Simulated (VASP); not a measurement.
# HfF5 (P6/mmm) in VASP: further runs, part 3 of 3

VASP 6.6.1. The steps go on from the part before.

## 6. Relaxation of cell and atoms, PBE

File INCAR:

```
PREC     = Accurate       # precision mode
ENCUT    = 600            # plane-wave cutoff, eV
EDIFF    = 1E-6           # SCF threshold, eV
ISMEAR   = 0              # smearing method
SIGMA    = 0.1            # smearing width, eV
LREAL    = F              # projectors in reciprocal space
LASPH    = T              # aspherical terms in the spheres
NELM     = 80             # most SCF steps
ALGO     = Normal         # electronic algorithm
ISIF     = 3              # what is computed and relaxed
LWAVE    = F              # write WAVECAR
LCHARG   = F              # write CHGCAR
GGA      = PE             # functional
IBRION   = 2              # ionic algorithm
NSW      = 100            # ionic steps
EDIFFG   = -0.01          # ionic threshold
```

File KPOINTS:

```
Automatic mesh
0
Gamma
  12 12 10
```

File POSCAR:

```
HfF5
1.0
    4.0553938813      0.0000000000      0.0000000000
   -2.0276969406      3.5120741236      0.0000000000
    0.0000000000      0.0000000000      4.3380009375
Hf F
1 5
Direct
    0.0000000000      0.0000000000      0.0000000000
    0.3333333333      0.6666666667      0.0000000000
    0.6666666667      0.3333333333      0.0000000000
    0.5000000000      0.0000000000      0.5000000000
    0.5000000000      0.5000000000      0.5000000000
    0.0000000000      0.5000000000      0.5000000000
```

Potentials or basis: VASP PAW PBE potentials, release 64 (Hf_pv, F).

Launch:

```
> cat potpaw_PBE.64/Hf_pv/POTCAR potpaw_PBE.64/F/POTCAR > POTCAR
> mpirun -np 1 vasp_std > vasp.out
```

OUTCAR:

```text
PREC = Accurate
   ENCUT = 600
   EDIFF = 1E-6
   ISMEAR = 0
   LREAL = F
   LASPH = T
   NELM = 80
   ISIF = 3
   GGA = PE
   IBRION = 2
   NSW = 100
   EDIFFG = -0.01

 ion  position               nearest neighbor table
   1  0.000  0.000  0.000-   2 2.34   3 2.34   3 2.34   2 2.34   3 2.34   2 2.34
   2  0.333  0.667  0.000-   1 2.34   1 2.34   1 2.34
   3  0.667  0.333  0.000-   1 2.34   1 2.34   1 2.34
   4  0.500  0.000  0.500-
   5  0.500  0.500  0.500-
   6  0.000  0.500  0.500-

  LATTYP: Found a hexagonal cell.
 ALAT       =     4.0553938813
 C/A-ratio  =     1.0696867097

  Lattice vectors:

 A1 = (   4.0553938813,   0.0000000000,   0.0000000000)
 A2 = (  -2.0276969406,   3.5120741236,   0.0000000000)
 A3 = (   0.0000000000,   0.0000000000,   4.3380009375)

[... 347 lines left out ...]
  ext. energy  EPLUGINS =         0.00000000
  ---------------------------------------------------
  free energy    TOTEN  =       -28.61071920 eV

  energy without entropy =      -28.58770231  energy(sigma->0) =      -28.59921076

 E-fermi :   4.0194     XC(G=0): -11.2970

 val. band max:        4.0174980180   @ k =   0.2500   0.0833   0.5000
 cond. band min:       4.0204767123   @ k =   0.4167   0.0833   0.5000
 fundamental gap:      0.0029786942
 Fermi energy:         4.0193712917

 k-point     1 :       0.0000    0.0000    0.0000
  band No.  band energies     occupation
      1     -30.8150      2.00000
      2     -30.6882      2.00000
      3     -30.6882      2.00000
      4     -21.7387      2.00000
      5     -20.0890      2.00000
      6     -19.7096      2.00000
[... 709 lines left out ...]
     26       5.1441      0.00000
     27       5.7506      0.00000

 [... further k-points ...]

------------------------ aborting loop because EDIFF is reached ----------------------------------------

  FORCE on cell =-STRESS in cart. coord.  units (eV):
  Direction    XX          YY          ZZ          XY          YZ          ZX
  --------------------------------------------------------------------------------------
  -------------------------------------------------------------------------------------
  Total        0.0200564      0.0200564     -0.0213377      0.0000000     -0.0000000      0.0000000
  in kB        0.5250801      0.5250801     -0.5586238      0.0000000     -0.0000000      0.0000000
  external PRESSURE =       0.1638454 kB  Pullay stress =       0.0000000 kB
[... 21 lines left out ...]
  FREE ENERGIE OF THE ION-ELECTRON SYSTEM (eV)
  ---------------------------------------------------
  free  energy   TOTEN  =       -28.6107191967 eV

  energy  without entropy=      -28.5877023141  energy(sigma->0) =      -28.59921076

 reached required accuracy - stopping structural energy minimisation
```

It took 3.8 min on 1 thread of Intel Xeon 6975P-C (Granite Rapids), shared host; peak memory 0.33 GiB.

What came out:

```yaml
Free_energy: -28.6107 eV
Relaxed_volume: 10.20 Å³/atom
Relaxed_cell: a = 4.038 Å, b = 4.038 Å, c = 4.334 Å, α = 90.00°, β = 90.00°, γ = 120.00°
Space_group_after_relaxing_to_0.1_Å: P6/mmm (No. 191)
Energy_gained_by_relaxing: 0.6 meV/atom
Ionic_steps: 5
Pressure_after_relaxing: 0.0 GPa
Band_gap_on_the_k_mesh: zero (an odd number of electrons rules out a gap without spin polarisation)
```

Step by step:
```tsv
step	energy change (eV)	largest force (eV/Å)	pressure (GPa)	volume (Å³)
1	0.0000	0.0000	-1.56	61.79
2	-0.0021	0.0000	0.93	60.89
3	-0.0036	0.0000	-0.05	61.24
4	-0.0036	0.0000	-0.04	61.23
5	-0.0036	0.0000	0.02	61.20
```

Final structure:
```
Hf F
1.0
     4.03816    0.00000    0.00000
    -2.01908    3.49715    0.00000
     0.00000    0.00000    4.33352
Hf F
1 5
Cartesian
  0.0000 0.0000 0.0000
  0.0000 2.3314 4.3335
  2.0191 1.1657 0.0000
  0.0000 3.4971 2.1668
  1.0095 1.7486 2.1668
  -1.0095 1.7486 2.1668
```

Levels at points of the mesh, in eV from the Fermi level:
```tsv
k point	band 18	band 19	band 20	band 21	band 22	band 23	band 24	band 25	band 26	band 27
(0.00, 0.00, 0.00)	-2.91	-2.86	-2.86	-0.72	-0.63	0.26	0.26	0.29	0.29	2.53
(0.50, 0.00, 0.00)	-3.21	-2.87	-2.79	-2.79	-2.71	0.09	0.60	0.69	1.10	1.41
(0.00, 0.00, 0.50)	-4.33	-2.47	-2.47	-0.72	0.19	0.19	0.91	1.01	1.01	3.43
(0.50, 0.00, 0.50)	-3.63	-3.57	-2.78	-2.73	-2.52	0.10	0.74	0.81	0.87	1.15
```

Caveat: spin-orbit coupling is left out, which moves the levels of the heavy elements; an odd number of electrons without spin polarisation forces a metal; a magnetic or distorted state may lie lower.

## 7. Summary

| task | cell | k mesh | cutoff (eV) | gap on the mesh (eV) | pressure (GPa) | relaxed volume (Å³/atom) |
| --- | --- | --- | --- | --- | --- | --- |
| single point | a = 4.055, b = 4.055, c = 4.338 Å, angles 90.0, 90.0, 120.0°, 6 atoms | 6 × 6 × 4 | 520 | none | -1.5 | - |
| single point | a = 5.097, b = 5.097, c = 3.967 Å, angles 90.0, 90.0, 120.0°, 6 atoms | 6 × 6 × 4 | 520 | none | -20.1 | - |
| single point | a = 4.056, b = 4.056, c = 4.344 Å, angles 90.0, 90.0, 120.0°, 6 atoms | 12 × 12 × 10 | 520 | none | -1.5 | - |
| relaxation of cell and atoms | relaxed from a = 5.097, b = 5.097, c = 3.967 Å, angles 90.0, 90.0, 120.0°, 6 atoms | 6 × 6 × 4 | 600 | none | 0.0 | 10.20 |
| relaxation of cell and atoms | relaxed from a = 4.055, b = 4.055, c = 4.338 Å, angles 90.0, 90.0, 120.0°, 6 atoms | 12 × 12 × 10 | 600 | none | 0.0 | 10.20 |

Alike in all rows: level PBE; potentials or basis VASP PAW PBE potentials, release 64 (Hf_pv, F); no spin polarisation; smearing gaussian 0.1 eV.

Caveats: some runs use coarse meshes; spin-orbit coupling is left out, which moves the levels of the heavy elements; an odd number of electrons without spin polarisation forces a metal; a magnetic or distorted state may lie lower; the volume moved by over 15 % at a fixed basis, so the end points are rough (at least some runs).

Total energies depend on the potentials used, so only differences within one code and one set of settings carry meaning.

The gap in the log of VASP goes by the Fermi energy; the results here count the filled bands.